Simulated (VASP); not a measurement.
**HfH3: single point with PBE**

The system is HfH3.

```xyz
8
Lattice="5.3427 0.0000 0.0000 -2.6713 4.6269 0.0000 0.0000 0.0000 2.7498" Properties=species:S:1:pos:R:3 pbc="T T T"
Hf    2.6713    1.5423    0.0000
Hf    0.0000    3.0846    0.0000
H     1.7899    3.1002    1.3749
H     1.7628    0.0000    1.3749
H    -0.8814    1.5266    1.3749
H    -1.7899    3.1002    1.3749
H     3.5798    0.0000    1.3749
H     0.8814    1.5266    1.3749
```

This cell differs from its parent crystal: atoms taken out.

```yaml
Program: VASP 6.6.1
Task: single point
Functional: PBE
Potentials_or_basis: VASP PAW PBE potentials, release 64 (Hf_pv, H)
Cutoff: 520 eV
k_mesh: 12 × 12 × 14
Occupations: gaussian, width 0.1 eV
Spin: no spin polarisation
```

| Property | Result |
| --- | --- |
| Pressure | -0.8 GPa |
| Largest force | 0.011 eV/Å |
| Band gap on the k mesh | zero (bands 13 and 14 overlap by 2.75 eV) |

Forces in eV/Å, atoms in the order of the input:
```
Hf   0.000  0.000  0.000
Hf   0.000  0.000  0.000
H   -0.005 -0.010  0.000
H    0.011  0.000  0.000
H   -0.005  0.010  0.000
H    0.005 -0.010  0.000
H   -0.011  0.000  0.000
H    0.005  0.010  0.000
```

Stress tensor (GPa, compression positive):
```
-0.61  0.00  0.00
 0.00 -0.61  0.00
 0.00  0.00 -1.13
```

Levels at points of the mesh, in eV from the Fermi level:
```tsv
k point	band 9	band 10	band 11	band 12	band 13	band 14	band 15	band 16	band 17	band 18
(0.00, 0.00, 0.00)	-5.48	-5.07	-5.07	-2.79	-2.04	2.15	2.15	2.81	3.57	3.86
(0.50, 0.00, 0.00)	-5.80	-5.78	-3.76	-1.65	-1.61	-1.60	2.92	3.65	4.03	5.02
(0.00, 0.00, 0.50)	-6.35	-4.34	-4.34	-2.80	1.11	1.11	1.24	1.24	4.06	4.06
(0.50, 0.00, 0.50)	-6.56	-1.69	-1.41	-1.37	-0.53	0.31	0.44	0.92	1.32	3.44
```

It took 100 s on 1 thread of Intel(R) Xeon(R) Platinum 8559C (Emerald Rapids) (shared host), peak memory 0.32 GiB.

Caveat: the cell differs from its parent crystal (atoms taken out); spin-orbit coupling is left out, which moves the levels of the heavy elements.
